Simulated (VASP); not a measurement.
# PtSe2 in VASP: further runs, part 2 of 2

VASP 6.6.1. The steps go on from the part before.

## (4) Single point, PBE+D3(BJ)

This run uses another cell than the first one.

The input, INCAR:

```
SYSTEM = PtSe2
  ALGO = Normal
  DIPOL = 0.5 0.5 0.500
  EDIFF = 1E-6
  ENCUT = 400
  GGA = PE
  GGA_COMPAT = .False.
  IDIPOL = 3
  ISIF = 2
  ISMEAR = 0
  IVDW = 12
  LASPH = .True.
  LCHARG = .True.
  LDIPOL = .True.
  LELF = .True.
  LREAL = .False.
  LVACPOTAV = .True.
  LVHAR = .True.
  LWAVE = .False.
  NBANDS = 18
  NELM = 120
  NELMDL = -8
  PREC = Accurate
  SIGMA = 0.1
```

The input, KPOINTS:

```
k-points
0
Gamma
  15 15 1
  0 0 0
```

The input, POSCAR:

```
PtSe2
1.0
    3.6130000000      0.0000000000      0.0000000000
   -1.8065000000      3.1289497839      0.0000000000
    0.0000000000      0.0000000000     32.0000000000
Pt Se
1 2
Direct
    0.0000000000      0.0000000000      0.5000000000
    0.3333333333      0.6666666667      0.5446562500
    0.3333333333      0.6666666667      0.4553437500
```

Potentials or basis: VASP PAW PBE potentials, release 64 (Pt, Se).

Run with:

```sh
$ cat potpaw_PBE.64/Pt/POTCAR potpaw_PBE.64/Se/POTCAR > POTCAR
$ mpirun -np 1 vasp_std > vasp.out
```

OUTCAR:

```text
SYSTEM = PtSe2
   EDIFF = 1E-6
   ENCUT = 400
   GGA = PE
   ISIF = 2
   ISMEAR = 0
   IVDW = 12
   LASPH = .True.
   LREAL = .False.
   NELM = 120
   NELMDL = -8
   PREC = Accurate
 IVDW          = 12

 ion  position               nearest neighbor table
   1  0.000  0.000  0.500-   2 2.53   3 2.53   2 2.53   3 2.53   2 2.53   3 2.53
   2  0.333  0.667  0.545-   1 2.53   1 2.53   1 2.53
   3  0.333  0.667  0.455-   1 2.53   1 2.53   1 2.53

  LATTYP: Found a hexagonal cell.
 ALAT       =     3.6130000000
 C/A-ratio  =     8.8569056186

[... 708 lines left out ...]
  FORCE on cell =-STRESS in cart. coord.  units (eV):
  Direction    XX          YY          ZZ          XY          YZ          ZX
  --------------------------------------------------------------------------------------
  -------------------------------------------------------------------------------------
  Total       0.72378     0.72378     1.68737     0.00000     0.00000     0.00000
  in kB       3.20554     3.20554     7.47315     0.00000     0.00000     0.00000
  external pressure =        4.63 kB  Pullay stress =        0.00 kB

 VOLUME and BASIS-vectors are now :
 -----------------------------------------------------------------------------
  energy-cutoff  :      400.00
  volume of cell :      361.76
      direct lattice vectors                 reciprocal lattice vectors
     3.613000000  0.000000000  0.000000000     0.276778301  0.159798026  0.000000000
    -1.806500000  3.128949784  0.000000000     0.000000000  0.319596053  0.000000000
     0.000000000  0.000000000 32.000000000     0.000000000  0.000000000  0.031250000

 POSITION                                       TOTAL-FORCE (eV/Angst)
 -----------------------------------------------------------------------------------
      0.00000      0.00000     16.00000        -0.000000      0.000000      0.000000
     -0.00000      2.08597     17.42900        -0.000000      0.000000      0.600193
     -0.00000      2.08597     14.57100         0.000000      0.000000     -0.600193
 -----------------------------------------------------------------------------------
    total drift:                                0.000001     -0.000000     -0.000000

  FREE ENERGIE OF THE ION-ELECTRON SYSTEM (eV)
  ---------------------------------------------------
  free  energy   TOTEN  =       -13.8214288047 eV

  energy  without entropy=      -13.8104033822  energy(sigma->0) =      -13.81591609

 vacuum level on the upper side and lower side of the slab         1.873         1.873
```

stdout:

```text
POSCAR found type information on POSCAR PtSe
 POSCAR found :  2 types and       3 ions
 scaLAPACK will be used
 LDA part: xc-table for (Slater+PW92), standard interpolation
 POSCAR, INCAR and KPOINTS ok, starting setup
 FFT: planning ... GRIDC
 FFT: planning ... GRID_SOFT
 FFT: planning ... GRID
 WAVECAR not read
 entering main loop
```

It took 2.2 min on 1 thread of Intel Xeon (Emerald Rapids), shared host; peak memory 0.39 GiB.

Results:

| Item | Value |
| --- | --- |
| Free energy | -13.8214 eV |
| Largest force | 0.600 eV/Å |
| Band gap on the k mesh | zero (bands 11 and 12 overlap by 0.82 eV) |
| Dispersion energy per atom | -0.308 eV |
| Work function of the upper face | 4.64 eV |
| Work function of the lower face | 4.64 eV |

Forces in eV/Å, atoms in the order of the input:
```
Pt   0.000  0.000  0.000
Se   0.000  0.000  0.600
Se   0.000  0.000 -0.600
```

Caveat: spin-orbit coupling is left out, which moves the levels of the heavy elements.

## (5) Single point, PBE+D3(BJ)

This run uses another cell than the first one.

The input, INCAR:

```
PREC = Accurate
ENCUT = 400
EDIFF = 1E-6
ISMEAR = 0
SIGMA = 0.1
LREAL = F
LASPH = T
NELM = 120
ALGO = Normal
ISIF = 2
LWAVE = F
LCHARG = F
LDIPOL = T
IDIPOL = 3
DIPOL = 0.5 0.5 0.500
GGA = PE
IVDW = 12
NBANDS = 18
GGA_COMPAT = F
NELMDL = -8
```

The input, KPOINTS:

```
regular mesh
0
Gamma
  15 15 1
```

The input, POSCAR:

```
PtSe2
1.0
    3.4230000000      0.0000000000      0.0000000000
   -1.7115000000      2.9644049572      0.0000000000
    0.0000000000      0.0000000000     32.0000000000
Pt Se
1 2
Direct
    0.0000000000      0.0000000000      0.5000000000
    0.3333333333      0.6666666667      0.5446562500
    0.3333333333      0.6666666667      0.4553437500
```

Potentials or basis: VASP PAW PBE potentials, release 64 (Pt, Se).

Run with:

```sh
$ cat potpaw_PBE.64/Pt/POTCAR potpaw_PBE.64/Se/POTCAR > POTCAR
$ mpirun -np 1 vasp_std > vasp.out
```

OUTCAR:

```text
PREC = Accurate
   ENCUT = 400
   EDIFF = 1E-6
   ISMEAR = 0
   LREAL = F
   LASPH = T
   NELM = 120
   ISIF = 2
   GGA = PE
   IVDW = 12
   NELMDL = -8
 IVDW          = 12

 ion  position               nearest neighbor table
   1  0.000  0.000  0.500-   2 2.44   3 2.44   2 2.44   3 2.44   2 2.44   3 2.44
   2  0.333  0.667  0.545-   1 2.44   1 2.44   1 2.44
   3  0.333  0.667  0.455-   1 2.44   1 2.44   1 2.44

  LATTYP: Found a hexagonal cell.
 ALAT       =     3.4230000000
 C/A-ratio  =     9.3485246859

  Lattice vectors:

 A1 = (   3.4230000000,   0.0000000000,   0.0000000000)
 A2 = (  -1.7115000000,   2.9644049572,   0.0000000000)
 A3 = (   0.0000000000,   0.0000000000,  32.0000000000)

Analysis of symmetry for initial positions (statically):
=====================================================================
 Subroutine PRICEL returns:
 Original cell was already a primitive cell.

 Routine SETGRP: Setting up the symmetry group for a
 hexagonal supercell.

 Subroutine GETGRP returns: Found 12 space group operations
 (whereof 12 operations were pure point group operations)
 out of a pool of 24 trial point group operations.

[... 171 lines left out ...]
 fundamental gap:      0.0300808409
 Fermi energy:        -2.4187200406

 k-point     1 :       0.0000    0.0000    0.0000
  band No.  band energies     occupation
      1     -18.7663      2.00000
      2     -16.6791      2.00000
      3      -9.9576      2.00000
      4      -8.3505      2.00000
      5      -8.3505      2.00000
      6      -7.5778      2.00000
[... 481 lines left out ...]
      5      -8.4699      2.00000
      6      -7.4155      2.00000
[... 10 lines left out ...]
     17       5.1738      0.00000
     18       5.8116      0.00000

 [... further k-points ...]

------------------------ aborting loop because EDIFF is reached ----------------------------------------

 vacuum level on the upper side and lower side of the slab       (xc-potential included)        -0.269        -0.269

 Edisp (eV)   -1.03345

 E8    (eV) :    -0.4728

  FORCE on cell =-STRESS in cart. coord.  units (eV):
  Direction    XX          YY          ZZ          XY          YZ          ZX
  --------------------------------------------------------------------------------------
  -------------------------------------------------------------------------------------
  Total       7.02342     7.02342     6.79400     0.00000     0.00000     0.00000
  in kB      34.65493    34.65493    33.52293     0.00000     0.00000     0.00000
  external pressure =       34.28 kB  Pullay stress =        0.00 kB

 VOLUME and BASIS-vectors are now :
 -----------------------------------------------------------------------------
  energy-cutoff  :      400.00
  volume of cell :      324.71
      direct lattice vectors                 reciprocal lattice vectors
     3.423000000  0.000000000  0.000000000     0.292141396  0.168667914  0.000000000
    -1.711500000  2.964404957  0.000000000     0.000000000  0.337335828  0.000000000
     0.000000000  0.000000000 32.000000000     0.000000000  0.000000000  0.031250000

 POSITION                                       TOTAL-FORCE (eV/Angst)
 -----------------------------------------------------------------------------------
      0.00000      0.00000     16.00000        -0.000000     -0.000000      0.000000
     -0.00000      1.97627     17.42900         0.000000     -0.000000      2.377878
     -0.00000      1.97627     14.57100        -0.000000      0.000000     -2.377878
 -----------------------------------------------------------------------------------
    total drift:                                0.000001     -0.000000     -0.000000

  FREE ENERGIE OF THE ION-ELECTRON SYSTEM (eV)
  ---------------------------------------------------
  free  energy   TOTEN  =       -13.4175989360 eV

  energy  without entropy=      -13.4120514615  energy(sigma->0) =      -13.41482520

 vacuum level on the upper side and lower side of the slab         1.862         1.862
```

Run time: 1.8 min. Hardware: 1 thread of Intel Xeon 8481C, shared host; peak memory 0.39 GiB.

Results:

```yaml
Free_energy: -13.4176 eV
Largest_force: 2.378 eV/Å
Band_gap_on_the_k_mesh: zero (bands 11 and 12 overlap by 1.16 eV)
Dispersion_energy_per_atom: -0.344 eV
```

Forces on the atoms (eV/Å):
```
Pt   0.000  0.000  0.000
Se   0.000  0.000  2.378
Se   0.000  0.000 -2.378
```

Caveat: spin-orbit coupling is left out, which moves the levels of the heavy elements.

## (6) Single point, PBE+D3(BJ)

The input, INCAR:

```
ALGO = Normal
DIPOL = 0.5 0.5 0.500
EDIFF = 1E-6
ENCUT = 400
GGA = PE
GGA_COMPAT = False
IDIPOL = 3
ISIF = 2
ISMEAR = 0
IVDW = 12
LASPH = True
LCHARG = True
LDIPOL = True
LELF = True
LREAL = False
LVACPOTAV = True
LVHAR = True
LWAVE = False
NBANDS = 18
NELM = 120
NELMDL = -8
PREC = Accurate
SIGMA = 0.1
```

The input, KPOINTS:

```
k-points
0
Gamma
  15 15 1
```

The input, POSCAR:

```
PtSe2
1.0
    3.4710000000      0.0000000000      0.0000000000
   -1.7355000000      3.0059741765      0.0000000000
    0.0000000000      0.0000000000     32.0000000000
Pt Se
1 2
Direct
    0.0000000000      0.0000000000      0.5000000000
    0.3333333333      0.6666666667      0.5446562500
    0.3333333333      0.6666666667      0.4553437500
```

Potentials or basis: VASP PAW PBE potentials, release 64 (Pt, Se).

Run with:

```sh
$ cat potpaw_PBE.64/Pt/POTCAR potpaw_PBE.64/Se/POTCAR > POTCAR
$ mpirun -np 1 vasp_std > vasp.out
```

Wall time 2.6 min (1 thread of Intel Xeon 8481C, shared host); peak memory 0.41 GiB.

The run converged. Its results:

```yaml
Free_energy: -13.5882 eV
Largest_force: 1.861 eV/Å
Band_gap_on_the_k_mesh: zero (bands 11 and 12 overlap by 1.07 eV)
Dispersion_energy_per_atom: -0.335 eV
```

Forces on the atoms (eV/Å):
```
Pt   0.000  0.000  0.000
Se   0.000  0.000  1.861
Se   0.000  0.000 -1.861
```

Levels at points of the mesh, in eV from the Fermi level:
| k point | band 7 | band 8 | band 9 | band 10 | band 11 | band 12 | band 13 | band 14 | band 15 | band 16 |
| --- | --- | --- | --- | --- | --- | --- | --- | --- | --- | --- |
| (0.00, 0.00, 0.00) | -4.99 | -2.89 | -1.91 | 0.70 | 0.70 | 1.02 | 1.02 | 2.91 | 4.13 | 4.15 |

Caveat: spin-orbit coupling is left out, which moves the levels of the heavy elements.

## (7) The runs side by side

```tsv
cell	gap on the mesh (eV)	largest force (eV/Å)	work function (eV)
a = 3.471, b = 3.471, c = 32.000 Å, angles 90.0, 90.0, 120.0°, 3 atoms, atomic positions A	none	0.06	-
a = 3.566, b = 3.566, c = 32.000 Å, angles 90.0, 90.0, 120.0°, 3 atoms, atomic positions B	none	0.28	4.76
a = 3.613, b = 3.613, c = 32.000 Å, angles 90.0, 90.0, 120.0°, 3 atoms, atomic positions C	none	0.60	4.64
a = 3.423, b = 3.423, c = 32.000 Å, angles 90.0, 90.0, 120.0°, 3 atoms, atomic positions C	none	2.38	-
a = 3.471, b = 3.471, c = 32.000 Å, angles 90.0, 90.0, 120.0°, 3 atoms, atomic positions C	none	1.86	-
```

Alike in all rows: task single point; level PBE+D3(BJ); potentials or basis VASP PAW PBE potentials, release 64 (Pt, Se); no spin polarisation; k mesh 15 × 15 × 1; cutoff (eV) 400; smearing gaussian 0.1 eV.

Caveats: spin-orbit coupling is left out, which moves the levels of the heavy elements.

Total energies depend on the potentials used, so only differences within one code and one set of settings carry meaning.

The gap in the log of VASP goes by the Fermi energy; the results here count the filled bands.